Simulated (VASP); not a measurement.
Crystal: Rh.

```
Rh
1.0
     0.00000    1.90757    1.90757
     1.90757    0.00000    1.90757
     1.90757    1.90757    0.00000
Rh
1
Direct
  0.00000 0.00000 0.00000
```

| Property | Result |
| --- | --- |
| Program | VASP 6.6.1 |
| Task | relaxation of cell and atoms |
| Functional | PBEsol |
| Potentials or basis | VASP PAW PBE potentials, release 64 (Rh_pv) |
| Cutoff | 500 eV |
| k mesh | 15 × 15 × 15 |
| Occupations | fermi-dirac, width 0.1 eV |
| Spin | no spin polarisation |

At the start: pressure -7.3 GPa; volume 13.88 Å³/atom.

Problem. Where does the relaxation end?

Solution. Over 4 steps the energy falls by 8.6 meV/atom and the volume is 13.52 Å³/atom (-2.6 %); space group Fm-3m (No. 225, to 0.1 Å) before and after.

The path:
| step | energy change (eV) | largest force (eV/Å) | pressure (GPa) | volume (Å³) |
| --- | --- | --- | --- | --- |
| 1 | 0.0000 | 0.0000 | -7.31 | 13.88 |
| 2 | 0.0498 | 0.0000 | 23.04 | 12.65 |
| 3 | -0.0086 | 0.0000 | -0.23 | 13.53 |
| 4 | -0.0086 | 0.0000 | 0.02 | 13.52 |

Final structure:
```
Rh
1.0
     0.00000    1.89062    1.89062
     1.89062    0.00000    1.89062
     1.89062    1.89062    0.00000
Rh
1
Direct
  0.00000 0.00000 0.00000
```

Caveat: the PAW data sets were made with another functional, which shifts forces and pressure a little.

Time and hardware: the PBEsol cell relaxation behind this took 33 s of wall time on one MPI rank of Intel Xeon 8481C. The command was `mpirun -np 1 vasp_std > vasp.out`. The host was shared with other jobs.
